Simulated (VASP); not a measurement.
# BP in VASP: a series of runs

BP is run at these levels: PBE, r2SCAN; tasks: single point.

Program: VASP 6.6.1. These are calculated values, not measurements. Logs are shortened: lines on timing, memory, paths and dates and some standing lists are left out, and cuts for length are marked.

### Step 1. The cell of the first run

It takes space group R3m (No. 160, trigonal). The conventional cell has a = 3.208 Å, b = 3.208 Å, c = 7.701 Å, α = 90.00°, β = 90.00°, γ = 120.00°. B (site symmetry 3m) has 4 P at 1.93 to 1.96 Å within 2.6 Å. Within 2.6 Å of P (site symmetry 3m) lie 4 B at 1.93 to 1.96 Å.

### Step 2. Single point, PBE (strain along [111] -2.0%)

INCAR reads:

```
SYSTEM = BP
PREC = Accurate ; ENCUT = 520
EDIFF = 1E-6 ; ISMEAR = -1
SIGMA = 0.02 ; LREAL = .FALSE.
LASPH = .TRUE. ; NELM = 80
ALGO = Normal ; ISIF = 2
LWAVE = .FALSE. ; LCHARG = .FALSE.
GGA = PE ; NBANDS = 11
```

KPOINTS reads:

```
regular mesh
0
G
  10 10 10
  0 0 0
```

POSCAR reads:

```
BP
1.0
   -0.0302442092      2.2380714775      2.2380714775
    2.2380714775     -0.0302442092      2.2380714775
    2.2380714775      2.2380714775     -0.0302442092
B P
1 1
Direct
   -0.0005990595     -0.0005990595     -0.0005990595
    0.2505990595      0.2505990595      0.2505990595
```

Potentials or basis: VASP PAW PBE potentials, release 64 (B, P).

On the command line:

```sh
$ cat potpaw_PBE.64/B/POTCAR potpaw_PBE.64/P/POTCAR > POTCAR
$ mpirun -np 1 vasp_std > vasp.out
```

OUTCAR:

```text
SYSTEM = BP
   PREC = Accurate
   ENCUT = 520
   EDIFF = 1E-6
   ISMEAR = -1
   LREAL = .FALSE.
   LASPH = .TRUE.
   NELM = 80
   ISIF = 2
   GGA = PE

 ion  position               nearest neighbor table
   1  0.999  0.999  0.999-   2 1.93   2 1.96   2 1.96   2 1.96
   2  0.251  0.251  0.251-   1 1.93   1 1.96   1 1.96   1 1.96

  LATTYP: Found a trigonal (rhomboedric) cell.
 ALAT       =     3.1652555330
 COS(alpha) =     0.4864420706

  Lattice vectors:

 A1 = (  -0.0302442092,   2.2380714775,   2.2380714775)
 A2 = (   2.2380714775,  -0.0302442092,   2.2380714775)
 A3 = (   2.2380714775,   2.2380714775,  -0.0302442092)

Analysis of symmetry for initial positions (statically):
=====================================================================
 Subroutine PRICEL returns:
 Original cell was already a primitive cell.

 Routine SETGRP: Setting up the symmetry group for a
 trigonal (rhombohedral) supercell.

 Subroutine GETGRP returns: Found  6 space group operations
 (whereof  6 operations were pure point group operations)
 out of a pool of 12 trial point group operations.

The static configuration has the point symmetry C_3v.

Analysis of symmetry for dynamics (positions and initial velocities):
=====================================================================
 Subroutine PRICEL returns:
 Original cell was already a primitive cell.

 Routine SETGRP: Setting up the symmetry group for a
 trigonal (rhombohedral) supercell.

 Subroutine GETGRP returns: Found  6 space group operations
 (whereof  6 operations were pure point group operations)
 out of a pool of 12 trial point group operations.

The dynamic configuration has the point symmetry C_3v.

 Subroutine INISYM returns: Found  6 space group operations
 (whereof  6 operations are pure point group operations),
 and found     1 'primitive' translations

----------------------------------------------------------------------------------------

                                     Primitive cell

  volume of cell :      22.8753

  direct lattice vectors                    reciprocal lattice vectors
    -0.030244209  2.238071478  2.238071478    -0.218928363  0.221927381  0.221927381
     2.238071478 -0.030244209  2.238071478     0.221927381 -0.218928363  0.221927381
     2.238071478  2.238071478 -0.030244209     0.221927381  0.221927381 -0.218928363

  length of vectors
     3.165255533  3.165255533  3.165255533     0.382665851  0.382665851  0.382665851

  position of ions in fractional coordinates (direct lattice)
     0.999400941  0.999400941  0.999400941
     0.250599059  0.250599059  0.250599059

  ion indices of the primitive-cell ions
   primitive index   ion index
                 1           1
                 2           2

----------------------------------------------------------------------------------------

 KPOINTS: regular mesh

Automatic generation of k-mesh.
 Grid dimensions read from file:
 generate k-points for:   10   10   10

 Generating k-lattice:

  Cartesian coordinates                     Fractional coordinates (reciprocal lattice)
    -0.021892836  0.022192738  0.022192738     0.100000000  0.000000000 -0.000000000
     0.022192738 -0.021892836  0.022192738     0.000000000  0.100000000 -0.000000000
     0.022192738  0.022192738 -0.021892836     0.000000000  0.000000000  0.100000000

  Length of vectors
     0.038266585  0.038266585  0.038266585

  Shift w.r.t. Gamma in fractional coordinates (k-lattice)
     0.000000000  0.000000000  0.000000000

 Subroutine IBZKPT returns following result:
 ===========================================

 Found    116 irreducible k-points:

 Following reciprocal coordinates:
            Coordinates               Weight
  0.000000  0.000000  0.000000      1.000000
  0.100000  0.000000  0.000000      6.000000
  0.200000  0.000000  0.000000      6.000000
  0.300000  0.000000  0.000000      6.000000
  0.400000  0.000000  0.000000      6.000000
  0.500000 -0.000000  0.000000      3.000000
[... 16 lines left out ...]
  0.300000  0.300000 -0.000000      6.000000
  0.400000  0.300000  0.000000     12.000000
 [... further k-points ...]
   k-points           NKPTS =    116   k-points in BZ     NKDIM =    116   number of bands    NBANDS=     11
   number of dos      NEDOS =    301   number of ions     NIONS =      2
   total plane-waves  NPLWV =  13824
   dimension x,y,z NGX =    24 NGY =   24 NGZ =   24
   dimension x,y,z NGXF=    48 NGYF=   48 NGZF=   48
   ions per type =               1   1
   NGX,Y,Z   is equivalent  to a cutoff of  12.61, 12.61, 12.61 a.u.
   NGXF,Y,Z  is equivalent  to a cutoff of  25.21, 25.21, 25.21 a.u.
 SYSTEM =  BP
   PREC   = accura    normal or accurate (medium, high low for compatibility)
   ISTART =      0    job   : 0-new  1-cont  2-samecut
   ICHARG =      2    charge: 1-file 2-atom 10-const
   ISPIN  =      1    spin polarized calculation?
   LNONCOLLINEAR =      F non collinear calculations
   LSORBIT =      F    spin-orbit coupling
   LASPH  =      T    aspherical Exc in radial PAW
   ENCUT  =  520.0 eV  38.22 Ry    6.18 a.u.   5.89  5.89  5.89*2*pi/ulx,y,z
   NELM   =     80;   NELMIN=  2; NELMDL= -5     # of ELM steps
   EDIFF  = 0.1E-05   stopping-criterion for ELM
   LREAL  =      F    real-space projection
[... 7 lines left out ...]
   TEBEG  =    0.0;   TEEND  =   0.0 temperature during run
   PSTRESS=    0.0 pullay stress
   NELECT =       8.0000    total number of electrons
   NUPDOWN=      -1.0000    fix difference up-down
   EMIN   =  10.00;   EMAX   =-10.00  energy-range for DOS
   EFERMI =   0.00;   METHOD = LEGACY
   ISMEAR =    -1;   SIGMA  =   0.02  broadening in eV -4-tet -1-fermi 0-gaus
   EFERMI_NEDOS =   21; number of points for ismear=-14 and -15
   IALGO  =     38    algorithm
   IMIX   =      4    mixing-type and parameters
     AMIX     =   0.40;   BMIX     =  1.00
     AMIX_MAG =   1.60;   BMIX_MAG =  1.00
  volume/ion in A,a.u.               =      11.44        77.19
  Fermi-wavevector in a.u.,A,eV,Ry     =   1.153407  2.179623 18.100484  1.330348
  Thomas-Fermi vector in A             =   2.290051
   LORBIT       =      0    0 simple, 1 ext, 2 COOP (PROOUT), +10 PAW based schemes
   GGA     = PE    functional components
   LHFCALC =     F    Hartree Fock is set to
   AEXX    =    0.0000 exact exchange contribution
   IVDW    =     0    specifies the selected vdW correction
   LEPSILON=     F    determine dielectric tensor
   LRPA    =     F    only Hartree local field effects (RPA)
 non-spin polarized calculation
  energy-cutoff  :      520.00
  volume of cell :       22.88
 maximum number of plane-waves:       628
   NGX = 11   NGY = 11   NGZ = 11

 number of electron       8.0000000 magnetization

 Free energy of the ion-electron system (eV)
  ---------------------------------------------------
  ext. energy  EPLUGINS =         0.00000000
  ---------------------------------------------------
  free energy    TOTEN  =       -12.91452815 eV

  energy without entropy =      -12.91452815  energy(sigma->0) =      -12.91452815

 E-fermi :   8.2381     XC(G=0): -10.9986

 val. band max:        7.7993484390   @ k =   0.0000   0.0000   0.0000
 cond. band min:       8.8788583617   @ k =   0.4000   0.4000   0.0000
 fundamental gap:      1.0795099227
 Fermi energy:         8.2380747968

 k-point     1 :       0.0000    0.0000    0.0000
  band No.  band energies     occupation
      1      -7.9662      2.00000
      2       7.6266      2.00000
      3       7.6266      2.00000
      4       7.7993      2.00000
      5      11.0064      0.00000
      6      11.0064      0.00000
      7      11.3204      0.00000
      8      15.4087      0.00000
      9      19.3513      0.00000
     10      19.8773      0.00000
     11      19.8773      0.00000

 k-point     2 :       0.1000    0.0000    0.0000
  band No.  band energies     occupation
      1      -7.7849      2.00000
      2       6.3071      2.00000
      3       7.3385      2.00000
      4       7.4825      2.00000
      5      11.4166      0.00000
      6      11.5105      0.00000
      7      11.7468      0.00000
      8      15.8863      0.00000
      9      19.1556      0.00000
     10      19.2342      0.00000
     11      19.9226      0.00000

 k-point     3 :       0.2000    0.0000    0.0000
  band No.  band energies     occupation
      1      -7.2477      2.00000
      2       3.9324      2.00000
      3       6.7934      2.00000
      4       6.9134      2.00000
      5      11.8478      0.00000
      6      12.1503      0.00000
      7      12.4147      0.00000
      8      16.9804      0.00000
      9      18.4913      0.00000
     10      18.7164      0.00000
     11      20.8109      0.00000

 k-point     4 :       0.3000    0.0000    0.0000
  band No.  band energies     occupation
      1      -6.3844      2.00000
      2       1.5497      2.00000
      3       6.3190      2.00000
      4       6.4125      2.00000
      5      11.8102      0.00000
      6      12.4989      0.00000
      7      12.7152      0.00000
      8      17.8105      0.00000
      9      19.0078      0.00000
     10      19.3661      0.00000
     11      21.1371      0.00000

 k-point     5 :       0.4000    0.0000    0.0000
  band No.  band energies     occupation
      1      -5.3084      2.00000
      2      -0.4887      2.00000
      3       6.0199      2.00000
      4       6.0931      2.00000
      5      11.7147      0.00000
      6      12.4344      0.00000
      7      12.6374      0.00000
      8      17.9754      0.00000
      9      20.6675      0.00000
     10      21.0337      0.00000
     11      22.0977      0.00000
[... 211 lines left out ...]
 k-point    21 :      -0.3000    0.2000   -0.0000
  band No.  band energies     occupation
      1      -5.0950      2.00000
      2       0.6108      2.00000
      3       2.9360      2.00000
      4       5.8043      2.00000
      5      11.6926      0.00000
      6      13.9142      0.00000
      7      14.8137      0.00000
      8      17.2791      0.00000
      9      18.2611      0.00000
     10      20.2849      0.00000
     11      24.7911      0.00000

 k-point    22 :      -0.2000    0.2000    0.0000
  band No.  band energies     occupation
      1      -6.1002      2.00000
      2       2.3819      2.00000
      3       3.3935      2.00000
      4       6.4810      2.00000
      5      12.2736      0.00000
      6      13.1237      0.00000
      7      14.2337      0.00000
      8      16.3185      0.00000
      9      17.3406      0.00000
     10      21.3010      0.00000
     11      23.5757      0.00000

 k-point    23 :       0.3000    0.3000   -0.0000
  band No.  band energies     occupation
      1      -5.8126      2.00000
      2       2.8318      2.00000
      3       4.2949      2.00000
      4       4.5115      2.00000
      5       9.1894      0.00000
      6      11.5932      0.00000
      7      16.6731      0.00000
      8      16.6755      0.00000
      9      21.0294      0.00000
     10      22.1679      0.00000
     11      24.4969      0.00000

 k-point    24 :       0.4000    0.3000    0.0000
  band No.  band energies     occupation
      1      -4.9733      2.00000
      2       1.4542      2.00000
      3       3.4943      2.00000
      4       4.2141      2.00000
      5       9.5240      0.00000
      6      11.2350      0.00000
      7      17.2200      0.00000
      8      17.4070      0.00000
      9      21.9232      0.00000
     10      23.1008      0.00000
     11      25.0479      0.00000

 [... further k-points ...]

------------------------ aborting loop because EDIFF is reached ----------------------------------------

  FORCE on cell =-STRESS in cart. coord.  units (eV):
  Direction    XX          YY          ZZ          XY          YZ          ZX
  --------------------------------------------------------------------------------------
  -------------------------------------------------------------------------------------
  Total        0.6530642      0.6530642      0.6530642      0.3778362      0.3778362      0.3778362
  in kB       45.7403923     45.7403923     45.7403923     26.4635204     26.4635204     26.4635204
  external PRESSURE =      45.7403923 kB  Pullay stress =       0.0000000 kB

 VOLUME and BASIS-vectors are now :
 -----------------------------------------------------------------------------
  energy-cutoff  :      520.00
  volume of cell :       22.88
      direct lattice vectors                 reciprocal lattice vectors
    -0.030244209  2.238071478  2.238071478    -0.218928363  0.221927381  0.221927381
     2.238071478 -0.030244209  2.238071478     0.221927381 -0.218928363  0.221927381
     2.238071478  2.238071478 -0.030244209     0.221927381  0.221927381 -0.218928363

 POSITION                                       TOTAL-FORCE (eV/Angst)
 -----------------------------------------------------------------------------------
      4.44324      4.44324      4.44324        -0.009914     -0.009914     -0.009914
      1.11414      1.11414      1.11414         0.009914      0.009914      0.009914
 -----------------------------------------------------------------------------------
    total drift:                                0.000036      0.000036      0.000036

  FREE ENERGIE OF THE ION-ELECTRON SYSTEM (eV)
  ---------------------------------------------------
  free  energy   TOTEN  =       -12.9145281452 eV

  energy  without entropy=      -12.9145281452  energy(sigma->0) =      -12.91452815
```

Wall time 7.3 s (1 thread of Intel Xeon 6975P-C (Granite Rapids), shared host); peak memory 0.15 GiB.

Results:

| Item | Value |
| --- | --- |
| Free energy | -12.9145 eV |
| Pressure | 4.6 GPa |
| Largest force | 0.017 eV/Å |
| Band gap on the k mesh | 1.08 eV (least direct gap 3.21 eV) |

Forces on the atoms (eV/Å):
```
B   -0.010 -0.010 -0.010
P    0.010  0.010  0.010
```

Levels at points of the mesh, in eV from the valence-band top:
| k point | band 1 | band 2 | band 3 | band 4 | band 5 | band 6 | band 7 | band 8 |
| --- | --- | --- | --- | --- | --- | --- | --- | --- |
| (0.00, 0.00, 0.00) | -15.77 | -0.17 | -0.17 | 0.00 | 3.21 | 3.21 | 3.52 | 7.61 |
| (0.50, 0.00, 0.00) | -12.41 | -9.31 | -1.88 | -1.81 | 3.88 | 4.56 | 4.76 | 10.14 |
| (0.50, 0.50, 0.00) | -10.80 | -8.81 | -4.42 | -4.19 | 1.12 | 1.58 | 12.13 | 12.25 |
| (0.50, 0.50, 0.50) | -12.19 | -9.28 | -2.04 | -2.04 | 3.51 | 4.49 | 4.49 | 9.92 |

Caveat: the cell differs from its parent crystal (strain along [111] -2.0%); the cell stands under pressure. A k mesh can miss the band edges.

### Step 3. Single point, PBE (epitaxial 111 strain -0.5%)

INCAR reads:

```
SYSTEM = BP
PREC = Accurate
ENCUT = 520
EDIFF = 1E-7
ISMEAR = -1
SIGMA = 0.02
LREAL = .False.
LASPH = .True.
NELM = 60
ALGO = Normal
ISIF = 2
LWAVE = .False.
LCHARG = .False.
GGA = PE
NBANDS = 11
```

KPOINTS reads:

```
regular mesh
0
Gamma
  10 10 10
  0 0 0
```

POSCAR reads:

```
BP
1.0
    0.0089910429      2.2659651511      2.2659651511
    2.2659651511      0.0089910429      2.2659651511
    2.2659651511      2.2659651511      0.0089910429
B P
1 1
Direct
    0.0001565426      0.0001565426      0.0001565426
    0.2498434574      0.2498434574      0.2498434574
```

Potentials or basis: VASP PAW PBE potentials, release 64 (B, P).

On the command line:

```sh
$ cat potpaw_PBE.64/B/POTCAR potpaw_PBE.64/P/POTCAR > POTCAR
$ mpirun -np 1 vasp_std > vasp.out
```

It took 7.9 s on 1 thread of Intel Xeon 6975P-C (Granite Rapids), shared host; peak memory 0.15 GiB.

It converged, with:

- Free energy: -12.9272 eV
- Pressure: 2.6 GPa
- Largest force: 0.005 eV/Å
- Band gap on the k mesh: 1.21 eV (least direct gap 3.33 eV)

Forces in eV/Å, atoms in the order of the input:
```
B    0.003  0.003  0.003
P   -0.003 -0.003 -0.003
```

Stress tensor (GPa, compression positive):
```
 2.59 -0.77 -0.77
-0.77  2.59 -0.77
-0.77 -0.77  2.59
```

Levels at points of the mesh, in eV from the valence-band top:
```
           k point  band 2  band 3  band 4  band 5  band 6  band 7
(0.00, 0.00, 0.00)   -0.05    0.00    0.00    3.33    3.43    3.43
(0.50, 0.00, 0.00)   -9.12   -1.81   -1.79    3.80    4.66    4.72
(0.50, 0.50, 0.00)   -8.65   -4.20   -4.13    1.29    1.64   12.18
(0.50, 0.50, 0.50)   -9.13   -1.74   -1.74    3.91    4.74    4.74
```

Caveat: the cell differs from its parent crystal (epitaxial 111 strain -0.5%). A k mesh can miss the band edges.

### Step 4. Single point, r2SCAN (epitaxial xy strain +1.0%)

POSCAR reads:

```
BP
1.0
    0.0000000000      2.2909988435      2.2591363518
    2.2909988435      0.0000000000      2.2591363518
    2.2909988435      2.2909988435      0.0000000000
B P
1 1
Direct
    0.0000000000      0.0000000000      0.0000000000
    0.2500000000      0.2500000000      0.2500000000
```

INCAR.step1 reads:

```
ALGO = Normal
EDIFF = 1E-4
ENCUT = 520
GGA = PE
ISMEAR = 0
LASPH = T
LCHARG = F
LREAL = F
LWAVE = T
NBANDS = 11
NELM = 80
PREC = Accurate
SIGMA = 0.01
```

INCAR.step2 reads:

```
ALGO = Normal
EDIFF = 1E-7
ENCUT = 520
ISIF = 2
ISMEAR = 0
ISTART = 1
LASPH = T
LCHARG = F
LMIXTAU = T
LREAL = F
LWAVE = F
METAGGA = R2SCAN
NBANDS = 11
NELM = 80
PREC = Accurate
SIGMA = 0.01
```

KPOINTS reads:

```
k-points
0
Gamma
  10 10 10
```

On the command line:

```sh
$ cat potpaw_PBE.64/B/POTCAR potpaw_PBE.64/P/POTCAR > POTCAR
$ cp INCAR.step1 INCAR
$ mpirun -np 1 vasp_std > vasp.out
$ cp INCAR.step2 INCAR
$ mpirun -np 1 vasp_std > vasp.out
```

Run time: 28 s. Hardware: 1 thread of Intel Xeon 6975P-C (Granite Rapids), shared host; peak memory 0.15 GiB.

It converged, with:

- Free energy: -17.3046 eV
- Pressure: -3.1 GPa
- Band gap on the k mesh: 1.25 eV (least direct gap 3.47 eV)

Stress tensor (GPa, compression positive):
```
-4.41  0.00  0.00
 0.00 -4.41  0.00
 0.00  0.00 -0.49
```

Levels at points of the mesh, in eV from the valence-band top:
```tsv
k point	band 2	band 3	band 4	band 5	band 6	band 7
(0.00, 0.00, 0.00)	-0.14	-0.14	0.00	3.47	3.55	3.55
(0.50, 0.00, 0.00)	-9.48	-2.03	-1.85	3.92	4.86	5.02
(0.50, 0.50, 0.00)	-9.06	-4.48	-4.48	1.37	1.69	12.81
(0.50, 0.00, 0.50)	-9.18	-4.35	-4.32	1.53	1.90	12.66
```

Caveat: the cell differs from its parent crystal (epitaxial xy strain +1.0%); the cell stands under tension; the PAW data sets were made with another functional, which shifts forces and pressure a little.

(Continued in part 2 of 2.)
